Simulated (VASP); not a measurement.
# Si3N4 (P6_3/m) in VASP: further runs

Aim: see how the results for Si3N4 move with the level of theory and the settings. Levels: r2SCANh, PBE. Tasks: single point.

All numbers are computed with VASP 6.6.1; they aren't measurements. Logs are shortened: lines on timing, memory, paths and dates and some standing lists are left out, and cuts for length are marked.

## (1) The cell of the first run

It takes space group P6_3/m (No. 176, hexagonal). The conventional cell has a = 7.663 Å, b = 7.663 Å, c = 2.926 Å, α = 90.00°, β = 90.00°, γ = 120.00°. Within 2.3 Å of Si (site symmetry m) lie 4 N at 1.74 to 1.75 Å. Within 2.3 Å of N (site symmetry -6) lie 3 Si at 1.74 Å. Within 2.3 Å of N (site symmetry m) lie 3 Si at 1.75 Å.

## (2) Single point, r2SCANh

POSCAR

```
Si3N4
1.0
    7.6633883346      0.0000000000      0.0000000000
   -3.8316941673      6.6366889768      0.0000000000
    0.0000000000      0.0000000000      5.8522779955
Si N
12 16
Direct
    0.2310993364      0.8249884716      0.3750000000
    0.4061108648      0.2310993364      0.1250000000
    0.8249884716      0.5938891352      0.1250000000
    0.1750115284      0.4061108648      0.3750000000
    0.5938891352      0.7689006636      0.3750000000
    0.7689006636      0.1750115284      0.1250000000
    0.2310993364      0.8249884716      0.8750000000
    0.4061108648      0.2310993364      0.6250000000
    0.8249884716      0.5938891352      0.6250000000
    0.1750115284      0.4061108648      0.8750000000
    0.5938891352      0.7689006636      0.8750000000
    0.7689006636      0.1750115284      0.6250000000
    0.3333333333      0.6666666667      0.3750000000
    0.6666666667      0.3333333333      0.1250000000
    0.9691753813      0.6699950340      0.3750000000
    0.2991803472      0.9691753813      0.1250000000
    0.6699950340      0.7008196528      0.1250000000
    0.3300049660      0.2991803472      0.3750000000
    0.0308246187      0.3300049660      0.1250000000
    0.7008196528      0.0308246187      0.3750000000
    0.3333333333      0.6666666667      0.8750000000
    0.6666666667      0.3333333333      0.6250000000
    0.9691753813      0.6699950340      0.8750000000
    0.2991803472      0.9691753813      0.6250000000
    0.6699950340      0.7008196528      0.6250000000
    0.3300049660      0.2991803472      0.8750000000
    0.0308246187      0.3300049660      0.6250000000
    0.7008196528      0.0308246187      0.8750000000
```

INCAR.step1

```
PREC     = Accurate       # precision mode
ENCUT    = 580            # plane-wave cutoff, eV
EDIFF    = 1E-5           # SCF threshold, eV
ISMEAR   = 0              # smearing method
SIGMA    = 0.01           # smearing width, eV
LREAL    = False          # projectors in reciprocal space
LASPH    = True           # aspherical terms in the spheres
NELM     = 120            # most SCF steps
ALGO     = Normal         # electronic algorithm
ISIF     = 2              # what is computed and relaxed
LWAVE    = True           # write WAVECAR
LCHARG   = False          # write CHGCAR
NBANDS   = 84             # bands
GGA      = PE             # functional
GGA_COMPAT= False
```

INCAR.step2

```
PREC     = Accurate       # precision mode
ENCUT    = 580            # plane-wave cutoff, eV
EDIFF    = 1E-6           # SCF threshold, eV
ISMEAR   = 0              # smearing method
SIGMA    = 0.01           # smearing width, eV
LREAL    = False          # projectors in reciprocal space
LASPH    = True           # aspherical terms in the spheres
NELM     = 120            # most SCF steps
ALGO     = Normal         # electronic algorithm
ISIF     = 2              # what is computed and relaxed
LWAVE    = False          # write WAVECAR
LCHARG   = False          # write CHGCAR
METAGGA  = R2SCAN         # meta-GGA
LHFCALC  = True           # exact exchange
AEXX     = 0.1            # exact-exchange fraction
LMIXTAU  = True         
PRECFOCK = Fast         
NBANDS   = 84             # bands
ISTART   = 1            
GGA_COMPAT= False
```

KPOINTS

```
regular mesh
0
Gamma
  1 1 1
```

Potentials or basis: VASP PAW PBE potentials, release 64 (Si, N).

Started as:

```bash
> cat potpaw_PBE.64/Si/POTCAR potpaw_PBE.64/N/POTCAR > POTCAR
> cp INCAR.step1 INCAR
> mpirun -np 1 vasp_gam > vasp.out
> cp INCAR.step2 INCAR
> mpirun -np 1 vasp_gam > vasp.out
```

OUTCAR:

```text
PREC = Accurate
   ENCUT = 580
   EDIFF = 1E-6
   ISMEAR = 0
   LREAL = False
   LASPH = True
   NELM = 120
   ISIF = 2
   METAGGA = R2SCAN
   LHFCALC = True
   AEXX = 0.1
   PRECFOCK = Fast
   ISTART = 1

 ion  position               nearest neighbor table
   1  0.231  0.825  0.375-  13 1.74  15 1.75  16 1.75  24 1.75   7 2.93   7 2.93   4 3.02   5 3.02
                             8 3.07   2 3.07   9 3.07   3 3.07
   2  0.406  0.231  0.125-  14 1.74  16 1.75  18 1.75  26 1.75   8 2.93   8 2.93   3 3.02   6 3.02
                             1 3.07   7 3.07  10 3.07   4 3.07
   3  0.825  0.594  0.125-  14 1.74  17 1.75  15 1.75  23 1.75   9 2.93   9 2.93   6 3.02   2 3.02
                             1 3.07   7 3.07  11 3.07   5 3.07
   4  0.175  0.406  0.375-  13 1.74  18 1.75  19 1.75  27 1.75  10 2.93  10 2.93   1 3.02   5 3.02
                            12 3.07   6 3.07   8 3.07   2 3.07
   5  0.594  0.769  0.375-  13 1.74  20 1.75  17 1.75  25 1.75  11 2.93  11 2.93   4 3.02   1 3.02
                            12 3.07   6 3.07   9 3.07   3 3.07
   6  0.769  0.175  0.125-  14 1.74  19 1.75  20 1.75  28 1.75  12 2.93  12 2.93   3 3.02   2 3.02
                             5 3.07  11 3.07  10 3.07   4 3.07
   7  0.231  0.825  0.875-  21 1.74  23 1.75  16 1.75  24 1.75   1 2.93   1 2.93  10 3.02  11 3.02
                             8 3.07   2 3.07   9 3.07   3 3.07
   8  0.406  0.231  0.625-  22 1.74  24 1.75  18 1.75  26 1.75   2 2.93   2 2.93   9 3.02  12 3.02
                             7 3.07   1 3.07   4 3.07  10 3.07
   9  0.825  0.594  0.625-  22 1.74  25 1.75  23 1.75  15 1.75   3 2.93   3 2.93  12 3.02   8 3.02
[... 30 lines left out ...]
 A1 = (   7.6633883346,   0.0000000000,   0.0000000000)
 A2 = (  -3.8316941673,   6.6366889768,   0.0000000000)
 A3 = (   0.0000000000,   0.0000000000,   5.8522779955)

Analysis of symmetry for initial positions (statically):
=====================================================================
 Subroutine PRICEL returns following result:

  LATTYP: Found a hexagonal cell.
 ALAT       =     7.6633883346
 C/A-ratio  =     0.3818335794

  Lattice vectors:

 A1 = (   7.6633883346,   0.0000000000,   0.0000000000)
 A2 = (  -3.8316941673,   6.6366889768,   0.0000000000)
 A3 = (   0.0000000000,   0.0000000000,   2.9261389977)

   2 primitive cells build up your supercell.

 Routine SETGRP: Setting up the symmetry group for a
 hexagonal supercell.

 Subroutine GETGRP returns: Found 12 space group operations
 (whereof  6 operations were pure point group operations)
 out of a pool of 24 trial point group operations.

The static configuration has the point symmetry S_6 .
 The point group associated with its full space group is C_6h.
[... 141 lines left out ...]
   EFERMI_NEDOS =   21; number of points for ismear=-14 and -15
   IALGO  =     38    algorithm
   IMIX   =      1    mixing-type and parameters
     AMIX     =   0.40;   BMIX     =  1.00
     AMIX_MAG =   1.60;   BMIX_MAG =  1.00
  volume/ion in A,a.u.               =      10.63        71.74
  Fermi-wavevector in a.u.,A,eV,Ry     =   1.235698  2.335131 20.775416  1.526950
  Thomas-Fermi vector in A             =   2.370337
   LORBIT       =      0    0 simple, 1 ext, 2 COOP (PROOUT), +10 PAW based schemes
   METAGGA = R2SCAN    functional components
   LHFCALC =     T    Hartree Fock is set to
   PRECFOCK=fast      Normal, Fast or Accurate (Low or Medium for compatibility)
   ENCUT4O =  -1.0   cutoff for four orbital integrals eV
   NKREDX  =     1    reduce k-point grid by
   NKREDY  =     1    reduce k-point grid by
   NKREDZ  =     1    reduce k-point grid by
   AEXX    =    0.1000 exact exchange contribution
   HFSCREEN=    0.0000 screening length (either q_TF or 0.3 A-1)
   HFSCREENC=   0.0000 screening length for correlation (either q_TF or 0.3 A-1)
   ENCUTFOCK=  -1.0 apply spherical cutoff to Coloumb kernel
   IVDW    =     0    specifies the selected vdW correction
   LEPSILON=     F    determine dielectric tensor
   LRPA    =     F    only Hartree local field effects (RPA)
 non-spin polarized calculation
 Gauss-broadening in eV      SIGMA  =   0.01
  energy-cutoff  :      580.00
  volume of cell :      297.64
 maximum number of plane-waves:      4704
  NGX = 32; NGY = 32; NGZ = 24

 number of electron     127.9999986 magnetization

 Free energy of the ion-electron system (eV)
  ---------------------------------------------------
  ext. energy  EPLUGINS =         0.00000000
  ---------------------------------------------------
  free energy    TOTEN  =      -302.79429873 eV

  energy without entropy =     -302.79429873  energy(sigma->0) =     -302.79429873

 E-fermi :   5.7120     XC(G=0): -10.2510

 val. band max:        5.6260529777   @ k =   0.0000   0.0000   0.0000
 cond. band min:      11.6071244782   @ k =   0.0000   0.0000   0.0000
 fundamental gap:      5.9810715005
 Fermi energy:         5.7119939068

 k-point     1 :       0.0000    0.0000    0.0000
  band No.  band energies     occupation
      1     -13.5839      2.00000
      2     -12.1085      2.00000
      3     -12.1085      2.00000
      4     -11.4334      2.00000
      5     -11.3054      2.00000
      6     -11.3054      2.00000
[... 68 lines left out ...]
     75      13.0872      0.00000
     76      14.5284      0.00000
 [bands above 76 left out]

------------------------ aborting loop because EDIFF is reached ----------------------------------------

  FORCE on cell =-STRESS in cart. coord.  units (eV):
  Direction    XX          YY          ZZ          XY          YZ          ZX
  --------------------------------------------------------------------------------------
  -------------------------------------------------------------------------------------
  Total      -21.6113787    -21.6113787      3.2140950      0.0000064      0.0000000      0.0000000
  in kB     -116.3310930   -116.3310930     17.3010335      0.0000343      0.0000000      0.0000000
  external PRESSURE =     -71.7870508 kB  Pullay stress =       0.0000000 kB

 VOLUME and BASIS-vectors are now :
 -----------------------------------------------------------------------------
  energy-cutoff  :      580.00
  volume of cell :      297.64
      direct lattice vectors                 reciprocal lattice vectors
     7.663388335  0.000000000  0.000000000     0.130490581  0.075338772  0.000000000
    -3.831694167  6.636688977  0.000000000     0.000000000  0.150677545  0.000000000
     0.000000000  0.000000000  5.852277995     0.000000000  0.000000000  0.170873633

 POSITION                                       TOTAL-FORCE (eV/Angst)
 -----------------------------------------------------------------------------------
     -1.39010      5.47519      2.19460        -0.079787      0.255029      0.000000
      2.22668      1.53373      0.73153        -0.260755      0.058417     -0.000000
      4.04661      3.94146      0.73153         0.180968      0.196612     -0.000000
     -0.21491      2.69523      2.19460        -0.180968     -0.196612     -0.000000
      1.60501      5.10295      2.19460         0.260755     -0.058417     -0.000000
      5.22179      1.16150      0.73153         0.079787     -0.255029     -0.000000
[... 20 lines left out ...]
     -1.02826      2.19014      3.65767         0.474333      0.222802      0.000000
      5.25254      0.20457      5.12074         0.044214      0.522186     -0.000000
 -----------------------------------------------------------------------------------
    total drift:                                0.000001     -0.000001      0.000000

  FREE ENERGIE OF THE ION-ELECTRON SYSTEM (eV)
  ---------------------------------------------------
  free  energy   TOTEN  =      -302.7942987257 eV

  energy  without entropy=     -302.7942987257  energy(sigma->0) =     -302.79429873
```

Wall time 7.8 min (1 thread of Intel Xeon (Emerald Rapids), shared host); peak memory 0.5 GiB.

Results:

```
Free energy   : -302.7943 eV
Pressure      : -7.2 GPa
Largest force : 0.524 eV/Å
```

Forces on the atoms (eV/Å):
```
Si  -0.080  0.255  0.000
Si  -0.261  0.058  0.000
Si   0.181  0.197  0.000
Si  -0.181 -0.197  0.000
Si   0.261 -0.058  0.000
Si   0.080 -0.255  0.000
Si  -0.080  0.255  0.000
Si  -0.261  0.058  0.000
Si   0.181  0.197  0.000
Si  -0.181 -0.197  0.000
Si   0.261 -0.058  0.000
Si   0.080 -0.255  0.000
N    0.000  0.000  0.000
N    0.000  0.000  0.000
N   -0.474 -0.223  0.000
N   -0.044 -0.522  0.000
N   -0.430  0.299  0.000
N    0.430 -0.299  0.000
N    0.474  0.223  0.000
N    0.044  0.522  0.000
N    0.000  0.000  0.000
N    0.000  0.000  0.000
N   -0.474 -0.223  0.000
N   -0.044 -0.522  0.000
N   -0.430  0.299  0.000
N    0.430 -0.299  0.000
N    0.474  0.223  0.000
N    0.044  0.522  0.000
```

Levels at points of the mesh, in eV from the Fermi level:
```tsv
k point	band 60	band 61	band 62	band 63	band 64	band 65	band 66	band 67	band 68	band 69
(0.00, 0.00, 0.00)	-1.15	-1.15	-0.35	-0.27	-0.09	5.90	6.07	6.19	6.19	6.19
```

Caveat: the k points lie up to 1.07 Å⁻¹ apart, too coarse for converged energies, forces and pressures; the PAW data sets were made with another functional, which shifts forces and pressure a little.

## (3) Single point, PBE

INCAR

```
SYSTEM = Si3N4
ALGO = Normal ; EDIFF = 1E-6
ENCUT = 600 ; GGA = PE
GGA_COMPAT = .FALSE. ; ISIF = 2
ISMEAR = 0 ; LASPH = .TRUE.
LCHARG = .FALSE. ; LREAL = .FALSE.
LWAVE = .FALSE. ; NBANDS = 84
NELM = 120 ; PREC = Accurate
SIGMA = 0.01
```

KPOINTS

```
k-points
0
G
  1 1 1
  0 0 0
```

POSCAR is that of step 2.

Potentials or basis: VASP PAW PBE potentials, release 64 (Si, N).

Started as:

```bash
> cat potpaw_PBE.64/Si/POTCAR potpaw_PBE.64/N/POTCAR > POTCAR
> mpirun -np 1 vasp_gam > vasp.out
```

It took 81 s on 1 thread of Intel Xeon 8481C, shared host; peak memory 0.44 GiB.

Results (log left out):

| Property | Result |
| --- | --- |
| Free energy | -224.6699 eV |
| Pressure | 0.0 GPa |
| Largest force | 0.469 eV/Å |

Forces in eV/Å, atoms in the order of the input:
```
Si  -0.048  0.289  0.000
Si  -0.274  0.103  0.000
Si   0.226  0.185  0.000
Si  -0.226 -0.185  0.000
Si   0.274 -0.103  0.000
Si   0.048 -0.289  0.000
Si  -0.048  0.289  0.000
Si  -0.274  0.103  0.000
Si   0.226  0.185  0.000
Si  -0.226 -0.185  0.000
Si   0.274 -0.103  0.000
Si   0.048 -0.289  0.000
N    0.000  0.000  0.000
N    0.000  0.000  0.000
N   -0.431 -0.186  0.000
N   -0.055 -0.466  0.000
N   -0.376  0.280  0.000
N    0.376 -0.280  0.000
N    0.431  0.186  0.000
N    0.055  0.466  0.000
N    0.000  0.000  0.000
N    0.000  0.000  0.000
N   -0.431 -0.186  0.000
N   -0.055 -0.466  0.000
N   -0.376  0.280  0.000
N    0.376 -0.280  0.000
N    0.431  0.186  0.000
N    0.055  0.466  0.000
```

Stress tensor (GPa, compression positive):
```
-4.63  0.00  0.00
 0.00 -4.63  0.00
 0.00  0.00  9.18
```

Levels at points of the mesh, in eV from the Fermi level:
```
           k point  band 60  band 61  band 62  band 63  band 64  band 65  band 66  band 67  band 68  band 69
(0.00, 0.00, 0.00)    -1.17    -1.17    -0.33    -0.31    -0.07     4.28     4.65     4.69     4.69     4.69
```

Caveat: the k points lie up to 1.07 Å⁻¹ apart, too coarse for converged energies, forces and pressures.
